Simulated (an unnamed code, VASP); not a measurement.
# Two plane-wave programs on Zr3SeS2

Contents of INCAR:

```
SYSTEM = Zr3SeS2
ALGO = Normal
EDIFF = 1E-6
ENCUT = 500
GGA = PE
GGA_COMPAT = .FALSE.
ISIF = 2
ISMEAR = 0
ISPIN = 2
LASPH = .TRUE.
LCHARG = .FALSE.
LMAXMIX = 4
LORBIT = 11
LREAL = .FALSE.
LWAVE = .FALSE.
MAGMOM = 1 1 1 0 0 0
NBANDS = 40
NELM = 200
PREC = Accurate
SIGMA = 0.1
```

Contents of KPOINTS:

```
k-points
0
G
  3 3 6
  0 0 0
```

File POSCAR:

```
Zr3SeS2
1.0
    8.2904231445      0.0000000000      0.0000000000
   -4.1452115723      7.1797170513      0.0000000000
    0.0000000000      0.0000000000      3.1224368295
Zr Se S
3 1 2
Direct
    0.5000000000      0.0000000000      0.5000000000
    0.0000000000      0.5000000000      0.5000000000
    0.5000000000      0.5000000000      0.5000000000
    0.0000000000      0.0000000000      0.5000000000
    0.3333333333      0.6666666667      0.5000000000
    0.6666666667      0.3333333333      0.5000000000
```

Input for the unnamed code:

```yaml
crystal:
  lattice:
    - [8.2904228927, 0.0, 0.0]
    - [-4.1452114463, 7.1797168332, 0.0]
    - [0.0, 0.0, 3.1224369959]
  atoms:
    - { symbol: Zr, position: [0.5, 0.0, 0.5], spin: 1.0 }
    - { symbol: Zr, position: [0.0, 0.5, 0.5], spin: 1.0 }
    - { symbol: Zr, position: [0.5, 0.5, 0.5], spin: 1.0 }
    - { symbol: Se, position: [0.0, 0.0, 0.5] }
    - { symbol: S, position: [0.3333333333, 0.6666666667, 0.5] }
    - { symbol: S, position: [0.6666666667, 0.3333333333, 0.5] }
basis:
  ecutwfc: 420
kpoints:
  mp_grid: { grid: [3, 3, 6] }
hamiltonian:
  xc: pbe
scf:
  occupations: { method: gaussian, width: 0.1 }
  lower_state_search: "off"
output:
  forces: true
  stress: true
  eigenvalues: true
  populations: true
magnetization:
  spin_polarized: true
```

Alike in both runs: task single point; functional PBE; k mesh 3 × 3 × 6; occupations gaussian, width 0.1 eV; collinear spin.

|  | VASP | unnamed code |
| --- | --- | --- |
| version | VASP 6.6.1 | unnamed code |
| potentials or method | VASP PAW PBE potentials, release 64 (Zr_sv, Se, S) | scalar-relativistic, plane waves, PAW |
| plane-wave cutoff (eV) | 500 | 420 |
| valence electrons in the cell | 54 | 64 |

```tsv
	VASP	unnamed code	unnamed code less VASP
gap on the k mesh at the Fermi level (eV)	none	none	-
pressure (GPa)	-0.1	-0.1	+0.01
net moment per atom (μB)	0.01	0.00	-0.007
```

A gap of «none» marks a metal or a gap that the smearing closes. With one functional, cell and mesh, what is left measures potentials, basis and numerics. VASP's potentials hold 54 valence electrons a cell and the unnamed code's 64, so a difference there can come from the potentials and not from the codes. The unnamed code's warnings: seeded moment not kept.

Cost of the runs:

|  | unnamed code | VASP |
| --- | --- | --- |
| wall time | 47 s | not given |
| run on | 1 thread | 1 core |
| processor | Intel Xeon Platinum 8259CL (Skylake/Cascade Lake) | virtual AMD Turin |
| launch command | `dft run input.yaml --threads 1 --pin off --max-ram 2560MiB --backend cpu --events-out ev --progress --plain --runs-dir out` | `mpirun -np 1 vasp_std > vasp.out` |

Each time is that of a single run on a host shared with other jobs, which can slow it. A run may also have computed things that aren't shown. The unnamed code was a development build.
